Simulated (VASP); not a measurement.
# ZnS (F-43m) in VASP: a series of runs

ZnS is run at these levels: r2SCAN; tasks: single point, relaxation of cell and atoms.

All numbers are computed with VASP 6.6.1; they aren't measurements. Logs are shortened: lines on timing, memory, paths and dates and some standing lists are left out, and cuts for length are marked.

**What was measured.**

From “Electronic, vibrational, and thermodynamic properties of ZnS (zincblende and rocksalt structure)”, 2009, arxiv:0911.5022, for a bulk crystal of ZnS at 19 K: band gap 3.85 eV (direct).

How close the calculation comes is told below.

## (1) The cell of the first run

Symmetry: F-43m, No. 216, cubic system. Conventional cell: a = 5.335 Å, b = 5.335 Å, c = 5.335 Å, α = 90.00°, β = 90.00°, γ = 90.00°. Zn (site symmetry -43m) has 4 S at 2.31 Å within 3.1 Å. Within 3.1 Å of S (site symmetry -43m) lie 4 Zn at 2.31 Å.

## (2) Single point, r2SCAN (18.98 Å³/atom)

Contents of POSCAR:

```
ZnS
1.0
    0.0000000000      2.6673121171      2.6673121171
    2.6673121171      0.0000000000      2.6673121171
    2.6673121171      2.6673121171      0.0000000000
Zn S
1 1
Direct
    0.2500000000      0.2500000000      0.2500000000
    0.0000000000      0.0000000000      0.0000000000
```

Contents of INCAR.step1:

```
SYSTEM = ZnS
PREC = Accurate
ENCUT = 550
ISMEAR = 0
SIGMA = 0.02
LREAL = .False.
LASPH = .True.
NELM = 120
NBANDS = 16
GGA = PE
ALGO = Normal
EDIFF = 1E-5
LWAVE = .True.
LCHARG = .False.
GGA_COMPAT = .False.
```

Contents of INCAR.step2:

```
SYSTEM = ZnS
PREC = Accurate
ENCUT = 550
EDIFF = 1E-6
ISMEAR = 0
SIGMA = 0.02
LREAL = .False.
LASPH = .True.
NELM = 120
ALGO = Normal
ISIF = 2
LWAVE = .False.
LCHARG = .False.
METAGGA = R2SCAN
LMIXTAU = .True.
NBANDS = 16
ISTART = 1
GGA_COMPAT = .False.
```

Contents of KPOINTS:

```
regular mesh
0
Gamma
  8 8 8
  0 0 0
```

Potentials or basis: VASP PAW PBE potentials, release 64 (Zn, S).

Run with:

```
$ cat potpaw_PBE.64/Zn/POTCAR potpaw_PBE.64/S/POTCAR > POTCAR
$ cp INCAR.step1 INCAR
$ mpirun -np 1 vasp_std > vasp.out
$ cp INCAR.step2 INCAR
$ mpirun -np 1 vasp_std > vasp.out
```

OUTCAR:

```text
SYSTEM = ZnS
   PREC = Accurate
   ENCUT = 550
   EDIFF = 1E-6
   ISMEAR = 0
   LREAL = .False.
   LASPH = .True.
   NELM = 120
   ISIF = 2
   METAGGA = R2SCAN
   ISTART = 1

 ion  position               nearest neighbor table
   1  0.250  0.250  0.250-   2 2.31   2 2.31   2 2.31   2 2.31
   2  0.000  0.000  0.000-   1 2.31   1 2.31   1 2.31   1 2.31

  LATTYP: Found a face centered cubic cell.
 ALAT       =     5.3346242342

  Lattice vectors:

 A1 = (   0.0000000000,   2.6673121171,   2.6673121171)
 A2 = (   2.6673121171,   0.0000000000,   2.6673121171)
 A3 = (   2.6673121171,   2.6673121171,   0.0000000000)

Analysis of symmetry for initial positions (statically):
=====================================================================
 Subroutine PRICEL returns:
 Original cell was already a primitive cell.

 Routine SETGRP: Setting up the symmetry group for a
 face centered cubic supercell.

 Subroutine GETGRP returns: Found 24 space group operations
 (whereof 24 operations were pure point group operations)
 out of a pool of 48 trial point group operations.

The static configuration has the point symmetry T_d .

Analysis of symmetry for dynamics (positions and initial velocities):
=====================================================================
 Subroutine PRICEL returns:
 Original cell was already a primitive cell.

 Routine SETGRP: Setting up the symmetry group for a
 face centered cubic supercell.

 Subroutine GETGRP returns: Found 24 space group operations
 (whereof 24 operations were pure point group operations)
 out of a pool of 48 trial point group operations.

The dynamic configuration has the point symmetry T_d .

 Subroutine INISYM returns: Found 24 space group operations
 (whereof 24 operations are pure point group operations),
 and found     1 'primitive' translations

----------------------------------------------------------------------------------------

                                     Primitive cell

  volume of cell :      37.9535

  direct lattice vectors                    reciprocal lattice vectors
     0.000000000  2.667312117  2.667312117    -0.187454628  0.187454628  0.187454628
     2.667312117  0.000000000  2.667312117     0.187454628 -0.187454628  0.187454628
     2.667312117  2.667312117  0.000000000     0.187454628  0.187454628 -0.187454628

  length of vectors
     3.772148971  3.772148971  3.772148971     0.324680939  0.324680939  0.324680939

  position of ions in fractional coordinates (direct lattice)
     0.250000000  0.250000000  0.250000000
     0.000000000  0.000000000  0.000000000

  ion indices of the primitive-cell ions
   primitive index   ion index
                 1           1
                 2           2

----------------------------------------------------------------------------------------

 KPOINTS: regular mesh

Automatic generation of k-mesh.
 Grid dimensions read from file:
 generate k-points for:    8    8    8

 Generating k-lattice:

  Cartesian coordinates                     Fractional coordinates (reciprocal lattice)
    -0.023431828  0.023431828  0.023431828     0.125000000  0.000000000  0.000000000
     0.023431828 -0.023431828  0.023431828     0.000000000  0.125000000  0.000000000
     0.023431828  0.023431828 -0.023431828     0.000000000  0.000000000  0.125000000

  Length of vectors
     0.040585117  0.040585117  0.040585117

  Shift w.r.t. Gamma in fractional coordinates (k-lattice)
     0.000000000  0.000000000  0.000000000

 Subroutine IBZKPT returns following result:
 ===========================================

 Found     29 irreducible k-points:

 Following reciprocal coordinates:
            Coordinates               Weight
  0.000000  0.000000  0.000000      1.000000
  0.125000  0.000000  0.000000      8.000000
  0.250000  0.000000  0.000000      8.000000
  0.375000  0.000000  0.000000      8.000000
  0.500000  0.000000  0.000000      4.000000
  0.125000  0.125000  0.000000      6.000000
[... 16 lines left out ...]
  0.500000  0.250000  0.125000     48.000000
 -0.375000  0.250000  0.125000     24.000000
 [... further k-points ...]
   k-points           NKPTS =     29   k-points in BZ     NKDIM =     29   number of bands    NBANDS=     16
   number of dos      NEDOS =    301   number of ions     NIONS =      2
   total plane-waves  NPLWV =  27000
   dimension x,y,z NGX =    30 NGY =   30 NGZ =   30
   dimension x,y,z NGXF=    60 NGYF=   60 NGZF=   60
   ions per type =               1   1
   NGX,Y,Z   is equivalent  to a cutoff of  13.22, 13.22, 13.22 a.u.
   NGXF,Y,Z  is equivalent  to a cutoff of  26.44, 26.44, 26.44 a.u.
 SYSTEM =  ZnS
   PREC   = accura    normal or accurate (medium, high low for compatibility)
   ISTART =      1    job   : 0-new  1-cont  2-samecut
   ICHARG =      0    charge: 1-file 2-atom 10-const
   ISPIN  =      1    spin polarized calculation?
   LNONCOLLINEAR =      F non collinear calculations
   LSORBIT =      F    spin-orbit coupling
   LASPH  =      T    aspherical Exc in radial PAW
   ENCUT  =  550.0 eV  40.42 Ry    6.36 a.u.   7.21  7.21  7.21*2*pi/ulx,y,z
   NELM   =    120;   NELMIN=  2; NELMDL=  0     # of ELM steps
   EDIFF  = 0.1E-05   stopping-criterion for ELM
   LREAL  =      F    real-space projection
   EDIFFG = 0.1E-04   stopping-criterion for IOM
   NSW    =      0    number of steps for IOM
   IBRION =     -1    ionic relax: 0-MD 1-quasi-New 2-CG
   NFREE  =      0    steps in history (QN), initial steepest desc. (CG)
   ISIF   =      2    stress and relaxation
   ISYM   =      2    0-nonsym 1-usesym 2-fastsym
   POTIM  = 0.5000    time-step for ionic-motion
   TEBEG  =    0.0;   TEEND  =   0.0 temperature during run
   PSTRESS=    0.0 pullay stress
   NELECT =      18.0000    total number of electrons
   NUPDOWN=      -1.0000    fix difference up-down
   EMIN   =  10.00;   EMAX   =-10.00  energy-range for DOS
   EFERMI =   0.00;   METHOD = LEGACY
   ISMEAR =     0;   SIGMA  =   0.02  broadening in eV -4-tet -1-fermi 0-gaus
   EFERMI_NEDOS =   21; number of points for ismear=-14 and -15
   IALGO  =     38    algorithm
   IMIX   =      4    mixing-type and parameters
     AMIX     =   0.40;   BMIX     =  1.00
     AMIX_MAG =   1.60;   BMIX_MAG =  1.00
  volume/ion in A,a.u.               =      18.98       128.06
  Fermi-wavevector in a.u.,A,eV,Ry     =   1.276679  2.412574 22.176274  1.629910
  Thomas-Fermi vector in A             =   2.409322
   LORBIT       =      0    0 simple, 1 ext, 2 COOP (PROOUT), +10 PAW based schemes
   METAGGA = R2SCAN    functional components
   LHFCALC =     F    Hartree Fock is set to
   AEXX    =    0.0000 exact exchange contribution
   IVDW    =     0    specifies the selected vdW correction
   LEPSILON=     F    determine dielectric tensor
   LRPA    =     F    only Hartree local field effects (RPA)
 non-spin polarized calculation
 Gauss-broadening in eV      SIGMA  =   0.02
  energy-cutoff  :      550.00
  volume of cell :       37.95
 maximum number of plane-waves:      1139
 NGX is ok and might be reduce to    30

 number of electron      18.0000001 magnetization

 Free energy of the ion-electron system (eV)
  ---------------------------------------------------
  ext. energy  EPLUGINS =         0.00000000
  ---------------------------------------------------
  free energy    TOTEN  =       -18.85736623 eV

  energy without entropy =      -18.85736623  energy(sigma->0) =      -18.85736623

 E-fermi :   2.3366     XC(G=0): -10.4820

 val. band max:        2.2040610087   @ k =   0.0000   0.0000   0.0000
 cond. band min:       5.0620075466   @ k =   0.0000   0.0000   0.0000
 fundamental gap:      2.8579465379
 Fermi energy:         2.3366291930

 k-point     1 :       0.0000    0.0000    0.0000
  band No.  band energies     occupation
      1     -11.7590      2.00000
      2      -4.4597      2.00000
      3      -4.4597      2.00000
      4      -4.4597      2.00000
      5      -3.8620      2.00000
      6      -3.8620      2.00000
[... 8 lines left out ...]
     15      14.5497      0.00000
     16      14.9856      0.00000

 k-point     2 :       0.1250    0.0000    0.0000
  band No.  band energies     occupation
      1     -11.6314      2.00000
      2      -4.4595      2.00000
      3      -4.4357      2.00000
      4      -4.4357      2.00000
      5      -3.8638      2.00000
      6      -3.8638      2.00000
[... 8 lines left out ...]
     15      13.9245      0.00000
     16      15.7684      0.00000

 k-point     3 :       0.2500    0.0000    0.0000
  band No.  band energies     occupation
      1     -11.2970      2.00000
      2      -4.4124      2.00000
      3      -4.3823      2.00000
      4      -4.3823      2.00000
      5      -3.8604      2.00000
      6      -3.8604      2.00000
[... 8 lines left out ...]
     15      13.7365      0.00000
     16      15.1281      0.00000

 k-point     4 :       0.3750    0.0000    0.0000
  band No.  band energies     occupation
      1     -10.9155      2.00000
      2      -4.3388      2.00000
      3      -4.3388      2.00000
      4      -4.1834      2.00000
      5      -3.8423      2.00000
      6      -3.8423      2.00000
[... 8 lines left out ...]
     15      14.9648      0.00000
     16      14.9648      0.00000
[... 324 lines left out ...]
 k-point    22 :       0.3750    0.2500    0.1250
  band No.  band energies     occupation
      1     -11.0342      2.00000
      2      -4.4389      2.00000
      3      -4.3077      2.00000
      4      -4.2802      2.00000
      5      -3.8889      2.00000
      6      -3.8196      2.00000
[... 8 lines left out ...]
     15      15.7469      0.00000
     16      18.2207      0.00000

 k-point    23 :       0.5000    0.2500    0.1250
  band No.  band energies     occupation
      1     -10.7146      2.00000
      2      -4.3350      2.00000
      3      -4.2707      2.00000
      4      -4.1167      2.00000
      5      -3.8443      2.00000
      6      -3.7915      2.00000
[... 8 lines left out ...]
     15      16.9208      0.00000
     16      17.4155      0.00000

 k-point    24 :      -0.3750    0.2500    0.1250
  band No.  band energies     occupation
      1     -10.5710      2.00000
      2      -4.3127      2.00000
      3      -4.2457      2.00000
      4      -3.9351      2.00000
      5      -3.8508      2.00000
      6      -3.5780      2.00000
[... 8 lines left out ...]
     15      16.5027      0.00000
     16      17.4116      0.00000

 [... further k-points ...]

------------------------ aborting loop because EDIFF is reached ----------------------------------------

  FORCE on cell =-STRESS in cart. coord.  units (eV):
  Direction    XX          YY          ZZ          XY          YZ          ZX
  --------------------------------------------------------------------------------------
  -------------------------------------------------------------------------------------
  Total        0.6016683      0.6016683      0.6016683      0.0000000     -0.0000000      0.0000000
  in kB       25.3989767     25.3989767     25.3989767      0.0000000     -0.0000000      0.0000000
  external PRESSURE =      25.3989767 kB  Pullay stress =       0.0000000 kB

 VOLUME and BASIS-vectors are now :
 -----------------------------------------------------------------------------
  energy-cutoff  :      550.00
  volume of cell :       37.95
      direct lattice vectors                 reciprocal lattice vectors
     0.000000000  2.667312117  2.667312117    -0.187454628  0.187454628  0.187454628
     2.667312117  0.000000000  2.667312117     0.187454628 -0.187454628  0.187454628
     2.667312117  2.667312117  0.000000000     0.187454628  0.187454628 -0.187454628

 POSITION                                       TOTAL-FORCE (eV/Angst)
 -----------------------------------------------------------------------------------
      1.33366      1.33366      1.33366         0.000000     -0.000000     -0.000000
      0.00000      0.00000      0.00000         0.000000      0.000000      0.000000
 -----------------------------------------------------------------------------------
    total drift:                                0.000001      0.000001      0.000000

  FREE ENERGIE OF THE ION-ELECTRON SYSTEM (eV)
  ---------------------------------------------------
  free  energy   TOTEN  =       -18.8573662322 eV

  energy  without entropy=      -18.8573662322  energy(sigma->0) =      -18.85736623
```

It used 110 s of CPU time on 1 thread of Intel Xeon 8481C (shared host).

Results:

| Item | Value |
| --- | --- |
| Free energy | -18.8574 eV |
| Pressure | 2.5 GPa |
| Band gap on the k mesh | 2.86 eV |

Caveat: the PAW data sets were made with another functional, which shifts forces and pressure a little. r2SCAN opens gaps a little over a GGA but as a rule still falls short of measured ones.

## (3) Single point, r2SCAN

This run uses another cell than the first one, of 19.56 Å³/atom.

Contents of POSCAR:

```
ZnS
1.0
    0.0000000000      2.6945314664      2.6945314664
    2.6945314664      0.0000000000      2.6945314664
    2.6945314664      2.6945314664      0.0000000000
Zn S
1 1
Direct
    0.2500000000      0.2500000000      0.2500000000
    0.0000000000      0.0000000000      0.0000000000
```

INCAR.step1 is that of step 2.

INCAR.step2 is that of step 2.

KPOINTS is that of step 2.

Potentials or basis: VASP PAW PBE potentials, release 64 (Zn, S).

Run with:

```
$ cat potpaw_PBE.64/Zn/POTCAR potpaw_PBE.64/S/POTCAR > POTCAR
$ cp INCAR.step1 INCAR
$ mpirun -np 1 vasp_std > vasp.out
$ cp INCAR.step2 INCAR
$ mpirun -np 1 vasp_std > vasp.out
```

OUTCAR:

```text
SYSTEM = ZnS
   PREC = Accurate
   ENCUT = 550
   EDIFF = 1E-6
   ISMEAR = 0
   LREAL = .False.
   LASPH = .True.
   NELM = 120
   ISIF = 2
   METAGGA = R2SCAN
   ISTART = 1

 ion  position               nearest neighbor table
   1  0.250  0.250  0.250-   2 2.33   2 2.33   2 2.33   2 2.33
   2  0.000  0.000  0.000-   1 2.33   1 2.33   1 2.33   1 2.33

  LATTYP: Found a face centered cubic cell.
 ALAT       =     5.3890629328

  Lattice vectors:

 A1 = (   0.0000000000,   2.6945314664,   2.6945314664)
 A2 = (   2.6945314664,   0.0000000000,   2.6945314664)
 A3 = (   2.6945314664,   2.6945314664,   0.0000000000)

Analysis of symmetry for initial positions (statically):
=====================================================================
 Subroutine PRICEL returns:
 Original cell was already a primitive cell.

 Routine SETGRP: Setting up the symmetry group for a
 face centered cubic supercell.

 Subroutine GETGRP returns: Found 24 space group operations
 (whereof 24 operations were pure point group operations)
 out of a pool of 48 trial point group operations.

The static configuration has the point symmetry T_d .
[... 161 lines left out ...]

 E-fermi :   2.0773     XC(G=0): -10.3262

 val. band max:        1.9091256205   @ k =   0.0000   0.0000   0.0000
 cond. band min:       4.6226554713   @ k =   0.0000   0.0000   0.0000
 fundamental gap:      2.7135298508
 Fermi energy:         2.0772597321

 k-point     1 :       0.0000    0.0000    0.0000
  band No.  band energies     occupation
      1     -11.8261      2.00000
      2      -4.6234      2.00000
      3      -4.6234      2.00000
      4      -4.6234      2.00000
      5      -4.0671      2.00000
      6      -4.0671      2.00000
[... 433 lines left out ...]
      3      -4.4215      2.00000
      4      -4.1277      2.00000
      5      -4.0558      2.00000
      6      -3.7975      2.00000
[... 8 lines left out ...]
     15      16.0910      0.00000
     16      16.9601      0.00000

 [... further k-points ...]

------------------------ aborting loop because EDIFF is reached ----------------------------------------

  FORCE on cell =-STRESS in cart. coord.  units (eV):
  Direction    XX          YY          ZZ          XY          YZ          ZX
  --------------------------------------------------------------------------------------
  -------------------------------------------------------------------------------------
  Total       -0.0025278     -0.0025278     -0.0025278      0.0000000      0.0000000      0.0000000
  in kB       -0.1035097     -0.1035097     -0.1035097      0.0000000      0.0000000      0.0000000
  external PRESSURE =      -0.1035097 kB  Pullay stress =       0.0000000 kB

 VOLUME and BASIS-vectors are now :
 -----------------------------------------------------------------------------
  energy-cutoff  :      550.00
  volume of cell :       39.13
      direct lattice vectors                 reciprocal lattice vectors
     0.000000000  2.694531466  2.694531466    -0.185561017  0.185561017  0.185561017
     2.694531466  0.000000000  2.694531466     0.185561017 -0.185561017  0.185561017
     2.694531466  2.694531466  0.000000000     0.185561017  0.185561017 -0.185561017

 POSITION                                       TOTAL-FORCE (eV/Angst)
 -----------------------------------------------------------------------------------
      1.34727      1.34727      1.34727        -0.000000     -0.000000     -0.000000
      0.00000      0.00000      0.00000         0.000000      0.000000      0.000000
 -----------------------------------------------------------------------------------
    total drift:                                0.000001      0.000001      0.000001

  FREE ENERGIE OF THE ION-ELECTRON SYSTEM (eV)
  ---------------------------------------------------
  free  energy   TOTEN  =       -18.8663777342 eV

  energy  without entropy=      -18.8663777342  energy(sigma->0) =      -18.86637773
```

OSZICAR.step1:

```text
N       E                     dE             d eps       ncg     rms          rms(c)
DAV:   1     0.870775794314E+02    0.87078E+02   -0.89825E+03   928   0.139E+03
DAV:   2    -0.162767824230E+01   -0.88705E+02   -0.82290E+02  1032   0.267E+02
DAV:   3    -0.721439937988E+01   -0.55867E+01   -0.55588E+01  1200   0.633E+01
DAV:   4    -0.726998982087E+01   -0.55590E-01   -0.55572E-01  1088   0.646E+00
DAV:   5    -0.727053545449E+01   -0.54563E-03   -0.54562E-03  1200   0.624E-01    0.697E+00
DAV:   6    -0.686362246191E+01    0.40691E+00   -0.73510E-01  1376   0.301E+01    0.544E+00
DAV:   7    -0.684312649568E+01    0.20496E-01   -0.25423E-01  1120   0.456E+00    0.277E+00
DAV:   8    -0.684238335912E+01    0.74314E-03   -0.51258E-03  1176   0.887E-01    0.730E-01
DAV:   9    -0.684261488912E+01   -0.23153E-03   -0.12750E-03  1136   0.284E-01    0.963E-02
DAV:  10    -0.684278384493E+01   -0.16896E-03   -0.23137E-04  1104   0.123E-01    0.458E-02
DAV:  11    -0.684277478708E+01    0.90579E-05   -0.30529E-05  1088   0.601E-02
   1 F= -.68427748E+01 E0= -.68427748E+01  d E =-.547872E-16
```

Wall time 77 s (1 thread of Intel Xeon 8481C, shared host); peak memory 0.18 GiB.

Results:

- Free energy: -18.8664 eV
- Pressure: 0.0 GPa
- Band gap on the k mesh: 2.71 eV

Caveat: the PAW data sets were made with another functional, which shifts forces and pressure a little.

(Part 1 of 2 ends here.)
